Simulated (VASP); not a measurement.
The system is Nb2O7.

```
Nb O
1.0
     0.00000    5.28450    5.28450
     5.28450    0.00000    5.28450
     5.28450    5.28450    0.00000
Nb O
4 14
Direct
  0.12500 0.12500 0.12500
  0.62500 0.12500 0.12500
  0.12500 0.12500 0.62500
  0.12500 0.62500 0.12500
  0.43900 0.06100 0.06100
  0.81100 0.18900 0.81100
  0.06100 0.43900 0.43900
  0.18900 0.81100 0.18900
  0.06100 0.43900 0.06100
  0.81100 0.81100 0.18900
  0.43900 0.06100 0.43900
  0.18900 0.18900 0.81100
  0.81100 0.18900 0.18900
  0.06100 0.06100 0.43900
  0.18900 0.81100 0.81100
  0.43900 0.43900 0.06100
  0.75000 0.75000 0.75000
  0.50000 0.50000 0.50000
```

```yaml
Program: VASP 6.6.1
Task: relaxation of the atoms
Functional: PBE
Potentials_or_basis: VASP PAW PBE potentials, release 64 (Nb_sv, O)
Cutoff: 520 eV
k_mesh: 4 × 4 × 4
Occupations: fermi-dirac, width 0.05 eV
Spin: no spin polarisation
```

At the start: pressure -1.6 GPa; volume 16.40 Å³/atom.

Q: How do energy, volume and symmetry change on relaxing?

A: Over 4 steps the energy falls by 7.4 meV/atom at a fixed cell; space group Fd-3m (No. 227, to 0.1 Å) before and after.

Step by step:
| step | energy change (eV) | largest force (eV/Å) | pressure (GPa) |
| --- | --- | --- | --- |
| 1 | 0.0000 | 0.4731 | -1.56 |
| 2 | -0.0983 | 0.2389 | -0.05 |
| 3 | -0.1321 | 0.0362 | 1.32 |
| 4 | -0.1329 | 0.0002 | 1.57 |

Final structure:
```xyz
18
Lattice="0.0000 5.2845 5.2845 5.2845 0.0000 5.2845 5.2845 5.2845 0.0000" Properties=species:S:1:pos:R:3 pbc="T T T"
Nb    1.3211    1.3211    1.3211
Nb    1.3211    3.9634    3.9634
Nb    3.9634    3.9634    1.3211
Nb    3.9634    1.3211    3.9634
O     0.6917    2.6423    2.6423
O     5.2845    8.6185    5.2845
O     4.5928    2.6423    2.6423
O     5.2845    1.9505    5.2845
O     2.6423    0.6917    2.6423
O     5.2845    5.2845    8.6185
O     2.6423    4.5928    2.6423
O     5.2845    5.2845    1.9505
O     1.9505    5.2845    5.2845
O     2.6423    2.6423    0.6917
O     8.6185    5.2845    5.2845
O     2.6423    2.6423    4.5928
O     7.9268    7.9268    7.9268
O     5.2845    5.2845    5.2845
```

Run time: the PBE relaxation behind this (18 atoms in its input) took 17 min of wall time on 2 MPI ranks of Intel Xeon Platinum 8259CL (Skylake/Cascade Lake). Command: `mpirun -np 2 vasp_std > vasp.out`. The host was shared with other jobs.
